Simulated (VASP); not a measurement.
# CmF3 (Fm-3m) in VASP: a series of runs

CmF3 is run at these levels: PBEsol; tasks: single point.

All numbers are computed with VASP 6.6.1; they aren't measurements. Logs are shortened: lines on timing, memory, paths and dates and some standing lists are left out, and cuts for length are marked.

### 1 The cell of the first run

It takes space group Fm-3m (No. 225, cubic). Conventional cell: a = 5.660 Å, b = 5.660 Å, c = 5.660 Å, α = 90.00°, β = 90.00°, γ = 90.00°. Within 3.2 Å of Cm (site symmetry m-3m) lie 14 F at 2.45 to 2.83 Å. Within 3.2 Å of F (site symmetry m-3m) lie 8 F at 2.45 Å and 6 Cm at 2.83 Å. F (site symmetry -43m) has 4 Cm at 2.45 Å and 10 F at 2.45 to 2.83 Å within 3.2 Å.

### 2 Single point, PBEsol, collinear spin

Input file INCAR:

```
SYSTEM = CmF3
  PREC = Accurate
  ENCUT = 520
  EDIFF = 1E-6
  ISMEAR = 0
  SIGMA = 0.05
  LREAL = .FALSE.
  LASPH = .TRUE.
  NELM = 150
  ALGO = Fast
  ISIF = 2
  LWAVE = .FALSE.
  LCHARG = .FALSE.
  ISPIN = 2
  MAGMOM = 7 0 0 0
  LORBIT = 11
  LMAXMIX = 6
  GGA = PS
  NBANDS = 32
```

Input file KPOINTS:

```
Automatic mesh
0
G
  12 12 12
  0 0 0
```

Input file POSCAR:

```
CmF3
1.0
    0.0000000000      2.8302038585      2.8302038585
    2.8302038585      0.0000000000      2.8302038585
    2.8302038585      2.8302038585      0.0000000000
Cm F
1 3
Direct
    0.0000000000      0.0000000000      0.0000000000
    0.5000000000      0.5000000000      0.5000000000
    0.2500000000      0.2500000000      0.2500000000
    0.7500000000      0.7500000000      0.7500000000
```

Potentials or basis: VASP PAW PBE potentials, release 64 (Cm, F).

Run with:

```sh
> cat potpaw_PBE.64/Cm/POTCAR potpaw_PBE.64/F/POTCAR > POTCAR
> mpirun -np 1 vasp_std > vasp.out
```

OUTCAR:

```text
SYSTEM = CmF3
   PREC = Accurate
   ENCUT = 520
   EDIFF = 1E-6
   ISMEAR = 0
   LREAL = .FALSE.
   LASPH = .TRUE.
   NELM = 150
   ISIF = 2
   ISPIN = 2
   LORBIT = 11
   GGA = PS

 ion  position               nearest neighbor table
   1  0.000  0.000  0.000-   3 2.45   4 2.45   4 2.45   4 2.45   4 2.45   3 2.45   3 2.45   3 2.45

   2  0.500  0.500  0.500-
   3  0.250  0.250  0.250-   1 2.45   1 2.45   1 2.45   1 2.45
   4  0.750  0.750  0.750-   1 2.45   1 2.45   1 2.45   1 2.45

  LATTYP: Found a face centered cubic cell.
 ALAT       =     5.6604077170

  Lattice vectors:

 A1 = (   0.0000000000,   2.8302038585,   2.8302038585)
 A2 = (   2.8302038585,   0.0000000000,   2.8302038585)
 A3 = (   2.8302038585,   2.8302038585,   0.0000000000)

Analysis of symmetry for initial positions (statically):
=====================================================================
 Subroutine PRICEL returns:
 Original cell was already a primitive cell.

 Routine SETGRP: Setting up the symmetry group for a
 face centered cubic supercell.

 Subroutine GETGRP returns: Found 48 space group operations
 (whereof 48 operations were pure point group operations)
 out of a pool of 48 trial point group operations.

The static configuration has the point symmetry O_h .

Analysis of symmetry for dynamics (positions and initial velocities):
=====================================================================
 Subroutine PRICEL returns:
 Original cell was already a primitive cell.

 Routine SETGRP: Setting up the symmetry group for a
 face centered cubic supercell.

 Subroutine GETGRP returns: Found 48 space group operations
 (whereof 48 operations were pure point group operations)
 out of a pool of 48 trial point group operations.

The dynamic configuration has the point symmetry O_h .

Analysis of structural, dynamic, and magnetic symmetry:
=====================================================================
 Subroutine PRICEL returns:
 Original cell was already a primitive cell.

 Routine SETGRP: Setting up the symmetry group for a
 face centered cubic supercell.

 Subroutine GETGRP returns: Found 48 space group operations
 (whereof 48 operations were pure point group operations)
 out of a pool of 48 trial point group operations.

The overall configuration has the point symmetry O_h .

 Subroutine INISYM returns: Found 48 space group operations
 (whereof 48 operations are pure point group operations),
 and found     1 'primitive' translations

----------------------------------------------------------------------------------------

                                     Primitive cell

  volume of cell :      45.3402

  direct lattice vectors                    reciprocal lattice vectors
     0.000000000  2.830203859  2.830203859    -0.176665719  0.176665719  0.176665719
     2.830203859  0.000000000  2.830203859     0.176665719 -0.176665719  0.176665719
     2.830203859  2.830203859  0.000000000     0.176665719  0.176665719 -0.176665719

  length of vectors
     4.002512681  4.002512681  4.002512681     0.305994002  0.305994002  0.305994002

  position of ions in fractional coordinates (direct lattice)
     0.000000000  0.000000000  0.000000000
     0.500000000  0.500000000  0.500000000
     0.250000000  0.250000000  0.250000000
     0.750000000  0.750000000  0.750000000

  ion indices of the primitive-cell ions
   primitive index   ion index
                 1           1
                 2           2
                 3           3
                 4           4

----------------------------------------------------------------------------------------

 KPOINTS: Automatic mesh

Automatic generation of k-mesh.
 Grid dimensions read from file:
 generate k-points for:   12   12   12

 Generating k-lattice:

  Cartesian coordinates                     Fractional coordinates (reciprocal lattice)
    -0.014722143  0.014722143  0.014722143     0.083333333  0.000000000  0.000000000
     0.014722143 -0.014722143  0.014722143     0.000000000  0.083333333  0.000000000
     0.014722143  0.014722143 -0.014722143     0.000000000  0.000000000  0.083333333

  Length of vectors
     0.025499500  0.025499500  0.025499500

  Shift w.r.t. Gamma in fractional coordinates (k-lattice)
     0.000000000  0.000000000  0.000000000

 Subroutine IBZKPT returns following result:
 ===========================================

 Found     72 irreducible k-points:

 Following reciprocal coordinates:
            Coordinates               Weight
  0.000000  0.000000  0.000000      1.000000
  0.083333  0.000000  0.000000      8.000000
  0.166667  0.000000  0.000000      8.000000
  0.250000  0.000000  0.000000      8.000000
  0.333333  0.000000  0.000000      8.000000
  0.416667  0.000000  0.000000      8.000000
[... 16 lines left out ...]
  0.500000  0.166667  0.000000     24.000000
 -0.416667  0.166667  0.000000     24.000000
 [... further k-points ...]
   k-points           NKPTS =     72   k-points in BZ     NKDIM =     72   number of bands    NBANDS=     32
   number of dos      NEDOS =    301   number of ions     NIONS =      4
   total plane-waves  NPLWV =  27000
   dimension x,y,z NGX =    30 NGY =   30 NGZ =   30
   dimension x,y,z NGXF=    60 NGYF=   60 NGZF=   60
   ions per type =               1   3
   NGX,Y,Z   is equivalent  to a cutoff of  12.46, 12.46, 12.46 a.u.
   NGXF,Y,Z  is equivalent  to a cutoff of  24.92, 24.92, 24.92 a.u.
 SYSTEM =  CmF3
   PREC   = accura    normal or accurate (medium, high low for compatibility)
   ISTART =      0    job   : 0-new  1-cont  2-samecut
   ICHARG =      2    charge: 1-file 2-atom 10-const
   ISPIN  =      2    spin polarized calculation?
   LNONCOLLINEAR =      F non collinear calculations
   LSORBIT =      F    spin-orbit coupling
   LASPH  =      T    aspherical Exc in radial PAW
   ENCUT  =  520.0 eV  38.22 Ry    6.18 a.u.   7.44  7.44  7.44*2*pi/ulx,y,z
   NELM   =    150;   NELMIN=  2; NELMDL= -5     # of ELM steps
   EDIFF  = 0.1E-05   stopping-criterion for ELM
   LREAL  =      F    real-space projection
   EDIFFG = 0.1E-04   stopping-criterion for IOM
   NSW    =      0    number of steps for IOM
   IBRION =     -1    ionic relax: 0-MD 1-quasi-New 2-CG
   NFREE  =      0    steps in history (QN), initial steepest desc. (CG)
   ISIF   =      2    stress and relaxation
   ISYM   =      2    0-nonsym 1-usesym 2-fastsym
   POTIM  = 0.5000    time-step for ionic-motion
   TEBEG  =    0.0;   TEEND  =   0.0 temperature during run
   PSTRESS=    0.0 pullay stress
   NELECT =      39.0000    total number of electrons
   NUPDOWN=      -1.0000    fix difference up-down
   EMIN   =  10.00;   EMAX   =-10.00  energy-range for DOS
   EFERMI =   0.00;   METHOD = LEGACY
   ISMEAR =     0;   SIGMA  =   0.05  broadening in eV -4-tet -1-fermi 0-gaus
   EFERMI_NEDOS =   21; number of points for ismear=-14 and -15
   IALGO  =     68    algorithm
   IMIX   =      4    mixing-type and parameters
     AMIX     =   0.40;   BMIX     =  1.00
     AMIX_MAG =   1.60;   BMIX_MAG =  1.00
  volume/ion in A,a.u.               =      11.34        76.49
  Fermi-wavevector in a.u.,A,eV,Ry     =   1.556928  2.942168 32.980878  2.424026
  Thomas-Fermi vector in A             =   2.660653
   LORBIT       =     11    0 simple, 1 ext, 2 COOP (PROOUT), +10 PAW based schemes
   GGA     = PS    functional components
   LHFCALC =     F    Hartree Fock is set to
   AEXX    =    0.0000 exact exchange contribution
   IVDW    =     0    specifies the selected vdW correction
   LEPSILON=     F    determine dielectric tensor
   LRPA    =     F    only Hartree local field effects (RPA)
 spin polarized calculation
 RMM-DIIS sequential band-by-band and
 Gauss-broadening in eV      SIGMA  =   0.05
  energy-cutoff  :      520.00
  volume of cell :       45.34
 maximum number of plane-waves:      1243
 NGX is ok and might be reduce to    30
   NGX = 15   NGY = 15   NGZ = 15

 number of electron      39.0000043 magnetization       7.0000000

 Free energy of the ion-electron system (eV)
  ---------------------------------------------------
  ext. energy  EPLUGINS =         0.00000000
  ---------------------------------------------------
  free energy    TOTEN  =       -38.61647617 eV

  energy without entropy =      -38.61647617  energy(sigma->0) =      -38.61647617

 E-fermi :   6.9269     XC(G=0): -12.2334

 val. band max:        6.6680525898   @ k =   0.5000   0.5000   0.0000
 cond. band min:       9.6379844132   @ k =   0.5000   0.5000   0.0000
 fundamental gap:      2.9699318234
 Fermi energy:         6.9269180807

 spin component 1

 k-point     1 :       0.0000    0.0000    0.0000
  band No.  band energies     occupation
      1     -43.5009      1.00000
      2     -16.6568      1.00000
      3     -15.7430      1.00000
      4     -13.7380      1.00000
      5     -13.2045      1.00000
      6     -13.2045      1.00000
[... 23 lines left out ...]
     30      24.7300      0.00000
     31      24.7300      0.00000

 k-point     2 :       0.0833    0.0000    0.0000
  band No.  band energies     occupation
      1     -43.4999      1.00000
      2     -16.6879      1.00000
      3     -15.7581      1.00000
      4     -13.7555      1.00000
      5     -13.2100      1.00000
      6     -13.2100      1.00000
[... 23 lines left out ...]
     30      24.3635      0.00000
     31      24.6746      0.00000

 k-point     3 :       0.1667    0.0000    0.0000
  band No.  band energies     occupation
      1     -43.4973      1.00000
      2     -16.7616      1.00000
      3     -15.8102      1.00000
      4     -13.8069      1.00000
      5     -13.2250      1.00000
      6     -13.2250      1.00000
[... 703 lines left out ...]
     30      20.0916      0.00000
     31      22.9773      0.00000

 k-point    24 :      -0.4167    0.1667    0.0000
  band No.  band energies     occupation
      1     -43.4851      1.00000
      2     -16.8491      1.00000
      3     -16.2993      1.00000
      4     -14.1206      1.00000
      5     -13.3082      1.00000
      6     -13.0592      1.00000
[... 23 lines left out ...]
     30      20.0077      0.00000
     31      22.8423      0.00000

 [... further k-points ...]

 spin component 2

 k-point     1 :       0.0000    0.0000    0.0000
  band No.  band energies     occupation
      1     -39.7957      1.00000
      2     -16.5869      1.00000
      3     -15.7027      1.00000
      4     -13.7203      1.00000
      5     -10.5363      1.00000
      6     -10.5363      1.00000
[... 23 lines left out ...]
     30      25.3974      0.00000
     31      25.3974      0.00000

 k-point     2 :       0.0833    0.0000    0.0000
  band No.  band energies     occupation
      1     -39.7943      1.00000
      2     -16.5970      1.00000
      3     -15.7170      1.00000
      4     -13.7369      1.00000
      5     -10.5441      1.00000
      6     -10.5441      1.00000
[... 23 lines left out ...]
     30      25.0451      0.00000
     31      25.3535      0.00000

 k-point     3 :       0.1667    0.0000    0.0000
  band No.  band energies     occupation
      1     -39.7905      1.00000
      2     -16.6187      1.00000
      3     -15.7630      1.00000
      4     -13.7840      1.00000
      5     -10.5651      1.00000
      6     -10.5651      1.00000
[... 703 lines left out ...]
     30      20.7827      0.00000
     31      23.6074      0.00000

 k-point    24 :      -0.4167    0.1667    0.0000
  band No.  band energies     occupation
      1     -39.7728      1.00000
      2     -16.5277      1.00000
      3     -16.1611      1.00000
      4     -14.0612      1.00000
      5     -10.6828      1.00000
      6     -10.5255      1.00000
[... 23 lines left out ...]
     30      20.7050      0.00000
     31      23.5687      0.00000

 [... further k-points ...]

 [bands above 31 left out]

------------------------ aborting loop because EDIFF is reached ----------------------------------------

  FORCE on cell =-STRESS in cart. coord.  units (eV):
  Direction    XX          YY          ZZ          XY          YZ          ZX
  --------------------------------------------------------------------------------------
  -------------------------------------------------------------------------------------
  Total        0.2199366      0.2199366      0.2199366      0.0000000      0.0000000      0.0000000
  in kB        7.7718590      7.7718590      7.7718590      0.0000000      0.0000000      0.0000000
  external PRESSURE =       7.7718590 kB  Pullay stress =       0.0000000 kB

 VOLUME and BASIS-vectors are now :
 -----------------------------------------------------------------------------
  energy-cutoff  :      520.00
  volume of cell :       45.34
      direct lattice vectors                 reciprocal lattice vectors
     0.000000000  2.830203859  2.830203859    -0.176665719  0.176665719  0.176665719
     2.830203859  0.000000000  2.830203859     0.176665719 -0.176665719  0.176665719
     2.830203859  2.830203859  0.000000000     0.176665719  0.176665719 -0.176665719

 POSITION                                       TOTAL-FORCE (eV/Angst)
 -----------------------------------------------------------------------------------
      0.00000      0.00000      0.00000        -0.000000     -0.000000     -0.000000
      2.83020      2.83020      2.83020        -0.000000     -0.000000     -0.000000
      1.41510      1.41510      1.41510         0.000000     -0.000000      0.000000
      4.24531      4.24531      4.24531        -0.000000      0.000000     -0.000000
 -----------------------------------------------------------------------------------
    total drift:                                0.000000     -0.000000      0.000000

  FREE ENERGIE OF THE ION-ELECTRON SYSTEM (eV)
  ---------------------------------------------------
  free  energy   TOTEN  =       -38.6164761742 eV

  energy  without entropy=      -38.6164761742  energy(sigma->0) =      -38.61647617

 total charge

# of ion       s       p       d       f       tot
--------------------------------------------------
    1        2.099   6.251   0.467   7.093  15.910
    2        1.737   4.343   0.000   0.000   6.080
    3        1.739   4.371   0.000   0.000   6.110
    4        1.739   4.371   0.000   0.000   6.110
--------------------------------------------------
tot          7.313  19.337   0.467   7.093  34.209

 magnetization (x)

# of ion       s       p       d       f       tot
--------------------------------------------------
    1        0.011  -0.128   0.046   6.818   6.747
    2        0.001   0.006   0.000   0.000   0.007
    3        0.001   0.015   0.000   0.000   0.016
    4        0.001   0.015   0.000   0.000   0.016
--------------------------------------------------
tot          0.015  -0.092   0.046   6.818   6.787
```

Run time: 3.4 min. Hardware: 1 thread of Intel Xeon Platinum 8559C (Emerald Rapids), shared host; peak memory 0.31 GiB.

Results:

```yaml
Free_energy: -38.6165 eV
Pressure: 0.8 GPa
Band_gap_on_the_k_mesh: 2.97 eV
Net_moment: 7.00 μB per cell
Site_moments: Cm +6.75; F +0.01, +0.02 (each value once) μB
Valence_electrons_inside_the_program's_atomic_spheres: Cm 15.91; F 6.08, 6.11 (each value once)
```

Levels at points of the mesh, in eV from the valence-band top:
Spin up:
| k point | band 19 | band 20 | band 21 | band 22 | band 23 | band 24 | band 25 | band 26 | band 27 | band 28 |
| --- | --- | --- | --- | --- | --- | --- | --- | --- | --- | --- |
| (0.00, 0.00, 0.00) | -0.58 | -0.48 | -0.13 | -0.13 | -0.13 | 4.88 | 4.88 | 4.99 | 8.54 | 8.54 |
| (0.50, 0.00, 0.00) | -0.67 | -0.58 | -0.32 | -0.32 | -0.19 | 6.68 | 7.04 | 7.04 | 8.28 | 8.28 |
| (0.50, 0.50, 0.00) | -0.51 | -0.49 | -0.14 | -0.14 | 0.00 | 5.42 | 5.57 | 6.59 | 8.40 | 8.40 |
Spin down:
```tsv
k point	band 13	band 14	band 15	band 16	band 17	band 18	band 19	band 20
(0.00, 0.00, 0.00)	-4.30	-1.67	-1.67	-1.67	3.36	3.36	3.36	3.46
(0.50, 0.00, 0.00)	-3.95	-1.96	-1.96	-1.82	3.15	3.15	3.16	3.38
(0.50, 0.50, 0.00)	-3.68	-2.34	-1.64	-1.64	2.97	3.33	3.33	3.37
```

Caveat: the magnetic or orbital state may not be the lowest; the PAW data sets were made with another functional, which shifts forces and pressure a little; spin-orbit coupling is left out, which moves the levels of the heavy elements. A k mesh can miss the band edges.

### 3 Single point, PBEsol, collinear spin (11.41 Å³/atom)

This run uses another cell than the first one, of 11.41 Å³/atom.

Input file INCAR:

```
ALGO = Normal ; EDIFF = 1E-6
ENCUT = 520 ; GGA = PS
ISIF = 2 ; ISMEAR = 0
ISPIN = 2 ; LASPH = T
LCHARG = F ; LMAXMIX = 6
LORBIT = 11 ; LREAL = F
LWAVE = F ; MAGMOM = 7.16 0 0 0
NBANDS = 32 ; NELM = 150
PREC = Accurate ; SIGMA = 0.05
```

Input file KPOINTS:

```
k-points
0
Gamma
  12 12 12
```

Input file POSCAR:

```
CmF3
1.0
    0.0000000000      2.8362210424      2.8362210424
    2.8362210424      0.0000000000      2.8362210424
    2.8362210424      2.8362210424      0.0000000000
Cm F
1 3
Direct
    0.0000000000      0.0000000000      0.0000000000
    0.5000000000      0.5000000000      0.5000000000
    0.2500000000      0.2500000000      0.2500000000
    0.7500000000      0.7500000000      0.7500000000
```

Potentials or basis: VASP PAW PBE potentials, release 64 (Cm, F).

Run with:

```sh
> cat potpaw_PBE.64/Cm/POTCAR potpaw_PBE.64/F/POTCAR > POTCAR
> mpirun -np 1 vasp_std > vasp.out
```

Wall time 3 min (1 thread of Intel Xeon Platinum 8559C (Emerald Rapids), shared host); peak memory 0.32 GiB.

Results (log left out):

```yaml
Free_energy: -38.6180 eV
Pressure: -0.2 GPa
Band_gap_on_the_k_mesh: 2.98 eV
Net_moment: 7.00 μB per cell
Site_moments: Cm +6.75; F +0.01, +0.02 (each value once) μB
Valence_electrons_inside_the_program's_atomic_spheres: Cm 15.90; F 6.08, 6.11 (each value once)
```

Levels at points of the mesh, in eV from the valence-band top:
Spin up:
| k point | band 20 | band 21 | band 22 | band 23 | band 24 | band 25 | band 26 | band 27 |
| --- | --- | --- | --- | --- | --- | --- | --- | --- |
| (0.00, 0.00, 0.00) | -0.47 | -0.13 | -0.13 | -0.13 | 4.90 | 4.90 | 4.96 | 8.52 |
| (0.50, 0.00, 0.00) | -0.57 | -0.32 | -0.32 | -0.19 | 6.67 | 7.04 | 7.04 | 8.26 |
| (0.50, 0.50, 0.00) | -0.49 | -0.13 | -0.13 | 0.00 | 5.43 | 5.58 | 6.60 | 8.38 |
Spin down:
```tsv
k point	band 12	band 13	band 14	band 15	band 16	band 17	band 18	band 19	band 20	band 21
(0.00, 0.00, 0.00)	-4.24	-4.24	-1.63	-1.63	-1.63	3.37	3.37	3.37	3.46	3.60
(0.50, 0.00, 0.00)	-3.90	-3.90	-1.91	-1.91	-1.78	3.16	3.16	3.17	3.38	3.46
(0.50, 0.50, 0.00)	-3.83	-3.63	-2.28	-1.59	-1.59	2.98	3.33	3.33	3.37	3.48
```

Caveat: the magnetic or orbital state may not be the lowest; the PAW data sets were made with another functional, which shifts forces and pressure a little; spin-orbit coupling is left out, which moves the levels of the heavy elements. A k mesh can miss the band edges.
